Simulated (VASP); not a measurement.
The system is CaMgB5.

```
CELL_PARAMETERS angstrom
3.50503 0.00000 0.00000
0.00000 3.50503 0.00000
0.00000 0.00000 6.26577
ATOMIC_POSITIONS crystal
Ca 0.50000 0.50000 0.00000
Mg 0.00000 0.00000 0.50000
B 0.00000 0.50000 0.29578
B 0.00000 0.50000 0.70422
B 0.50000 0.00000 0.29578
B 0.50000 0.00000 0.70422
B 0.00000 0.00000 0.00000
```

The cell was generated, and may not be a known phase.

```yaml
Program: VASP 6.6.1
Task: relaxation of cell and atoms
Functional: PBE
Potentials_or_basis: VASP PAW PBE potentials, release 64 (Ca_sv, Mg, B)
Cutoff: 600 eV
k_mesh: 6 × 6 × 4
Occupations: gaussian, width 0.1 eV
Spin: no spin polarisation
```

At the start: pressure 8.8 GPa; volume 11.00 Å³/atom.

Problem. How do energy, volume and symmetry change on relaxing?

Solution. Over 16 steps the energy falls by 170.6 meV/atom and the volume is 11.70 Å³/atom (+6.4 %); space group P4/mmm (No. 123, to 0.1 Å) before and after.

The path:
```tsv
step	energy change (eV)	largest force (eV/Å)	pressure (GPa)	volume (Å³)
1	0.0000	0.8222	8.76	76.98
2	-0.2696	0.5305	-0.53	83.87
3	-0.2739	0.4999	-1.50	84.88
4	-0.3431	0.4750	-1.31	84.41
5	-0.5553	0.4430	-0.67	82.99
6	-0.8256	0.2505	2.52	80.14
7	-0.8595	0.3292	2.54	80.19
8	-0.9114	0.6119	2.73	80.33
9	-0.9742	0.5239	1.83	80.91
10	-1.1017	0.3398	-0.44	82.64
11	-1.1218	0.1367	-3.72	85.97
12	-1.1500	0.2296	-2.33	84.48
13	-1.1696	0.2098	-1.27	83.45
14	-1.1812	0.1695	0.58	81.80
15	-1.1873	0.1198	0.46	81.83
16	-1.1939	0.0055	0.18	81.90
```

Final structure:
```xyz
7
Lattice="3.3543 0.0000 0.0000 0.0000 3.3543 0.0000 0.0000 0.0000 7.2789" Properties=species:S:1:pos:R:3 pbc="T T T"
Ca    1.6772    1.6772    0.0000
Mg    0.0000    0.0000    3.6394
B     0.0000    1.6772    1.7864
B     0.0000    1.6772    5.4925
B     1.6772    0.0000    1.7864
B     1.6772    0.0000    5.4925
B     3.3543    0.0000    0.0000
```

Caveat: the highest band is partly filled, so the run has too few bands; a cell axis changed by over 15 % at a fixed basis, so the end point is rough.

Cost: the PBE cell relaxation behind this (7 atoms in its input) took 13 min on one MPI rank of Intel Xeon 8481C. Launch command: `mpirun -np 1 vasp_std > vasp.out`. The host was shared, so the time is rough.
